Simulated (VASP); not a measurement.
Runs of VASP 6.6.1 on TiPt3. The structure is that of space group Pm-3m (No. 221), or close to it. The cells are those of the table. 

```csv
level,spin,cell,gap on the mesh (eV),pressure (GPa)
r2SCAN,off,"a = 3.871 Å, 4 atoms",none,11.8
r2SCAN,off,"a = 3.897 Å, 4 atoms",none,5.8
r2SCAN,off,"a = 3.923 Å, 4 atoms",none,(b)
r2SCAN,off,"a = 3.973 Å, 4 atoms",none,-8.8
r2SCAN,off,"a = 3.948 Å, 4 atoms",none,-4.5
PBEsol,"non-collinear, zero start, SOC","a = 3.897 Å, 4 atoms",-,0.1
r2SCAN,off,"a = 3.844 Å, 4 atoms",none,(c)
r2SCAN,off,"a = 3.817 Å, 4 atoms",none,(a)
```

Alike in all rows: potentials or basis VASP PAW PBE potentials, release 64 (Pt, Ti_sv); cutoff (eV) 520; smearing fermi-dirac 0.05 eV.

Question: Fill in the values left out.

Answer: (a) 26.4; (b) 0.3; (c) 18.7.

Caveats: the PAW data sets were made with another functional, which shifts forces and pressure a little; spin-orbit coupling is left out, which moves the levels of the heavy elements (at least some runs); the cell stands under pressure (at least some runs); the cell stands under tension (at least some runs).

A k mesh can miss the band edges, and rows without SOC leave out spin-orbit coupling on Pt.

A gap of «none» marks levels without a gap at the run's occupations.

Wall-clock times with 4 atoms in the input: r2SCAN single point (7 runs), 2.5 to 3.3 min each; PBEsol single point with spin-orbit coupling, 28 min. They ran on one MPI rank of Intel Xeon Platinum 8259CL (Skylake/Cascade Lake). Launch command of the longest: `mpirun -np 1 vasp_ncl > vasp.out`. Each time covers all that its run computed. The hosts were shared with other jobs.
